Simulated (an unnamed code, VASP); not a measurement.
## Two plane-wave programs on NaI

```
CELL_PARAMETERS angstrom
0.00000 3.51145 3.51145
3.51145 0.00000 3.51145
3.51145 3.51145 0.00000
ATOMIC_POSITIONS crystal
Na 0.00000 0.00000 0.00000
I 0.25000 0.25000 0.25000
```

Alike in both runs: task single point; functional r2SCAN; dispersion rVV10; k mesh 8 × 8 × 8; occupations fermi-dirac, width 0.03 eV; no spin polarisation.

|  | VASP | unnamed code |
| --- | --- | --- |
| version | VASP 6.6.1 | unnamed code |
| potentials or method | VASP PAW PBE potentials, release 64 (Na_pv, I) | plane waves, PAW |
| plane-wave cutoff (eV) | 550 | 500 |
| valence electrons in the cell | 14 | 26 |

```tsv
	VASP	unnamed code	unnamed code less VASP
gap on the k mesh at the Fermi level (eV)	4.35	4.35	-0.003
pressure (GPa)	0.0	0.0	+0.04
```

VASP's potentials were made for PBE, not for r2SCAN. VASP's potentials hold 14 valence electrons a cell and the unnamed code's 26, so a difference there can come from the potentials and not from the codes.

Neither program's run includes spin-orbit coupling.

Time and hardware:

- unnamed code: 11 s of wall time on 2 threads of an Intel Xeon 6975P-C (Granite Rapids), started by `dft run input.yaml --threads 2 --pin off --max-ram 2211MiB --backend cpu --events-out ev --progress --plain --runs-dir out`.

Each run was timed once on a host shared with other jobs, which can slow it. A time includes anything else that the run computed. The unnamed code was a development build. These times show the scale of the cost.
